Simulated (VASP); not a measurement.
Write the native input for VASP 6.6.1 that does the following.

```yaml
Task: single point
Functional: PBE
Potentials_or_basis: VASP PAW PBE potentials, release 64 (K_sv)
Cutoff: 520 eV
k_mesh: 10 × 10 × 6
Occupations: gaussian, width 0.1 eV
Spin: no spin polarisation
Dipole_correction: no
Further_INCAR_settings: ALGO = Fast; EDIFF = 1e-06; NBANDS = 16
```

The structure of K lies in POSCAR:

```
K
1.0
    4.7788739106     -0.0173351215     -0.0039527887
   -2.4044496109      4.1384676471     -0.1217542837
   -0.0064988762     -0.2348991396      7.8853292172
K
2
Direct
    0.3417439819      0.6659295852      0.2384048107
    0.6582560181      0.3340704148      0.7615951893
```

This cell differs from its parent crystal: atoms moved at random and the cell strained at random.

The input as run:

INCAR

```
PREC     = Accurate       # precision mode
ENCUT    = 520            # plane-wave cutoff, eV
EDIFF    = 1E-6           # SCF threshold, eV
ISMEAR   = 0              # smearing method
SIGMA    = 0.1            # smearing width, eV
LREAL    = F              # projectors in reciprocal space
LASPH    = T              # aspherical terms in the spheres
NELM     = 100            # most SCF steps
ALGO     = Fast           # electronic algorithm
ISIF     = 2              # what is computed and relaxed
LWAVE    = F              # write WAVECAR
LCHARG   = F              # write CHGCAR
GGA      = PE             # functional
NBANDS   = 16             # bands
```

KPOINTS

```
Automatic mesh
0
Gamma
  10 10 6
```

Potentials or basis: VASP PAW PBE potentials, release 64 (K_sv).

Run with:

```bash
$ cat potpaw_PBE.64/K_sv/POTCAR > POTCAR
$ mpirun -np 1 vasp_std > vasp.out
```

It gave:

- Pressure: -0.2 GPa
- Largest force: 0.063 eV/Å
- Band gap on the k mesh: zero (band 9 reaches 0.59 eV, above the bottom of band 10 at -1.58 eV)

Caveat: the cell differs from its parent crystal (atoms moved at random and the cell strained at random).

It took 4.4 min on 1 thread of Intel(R) Xeon(R) Platinum 8559C (Emerald Rapids) (shared host), peak memory 0.7 GiB.
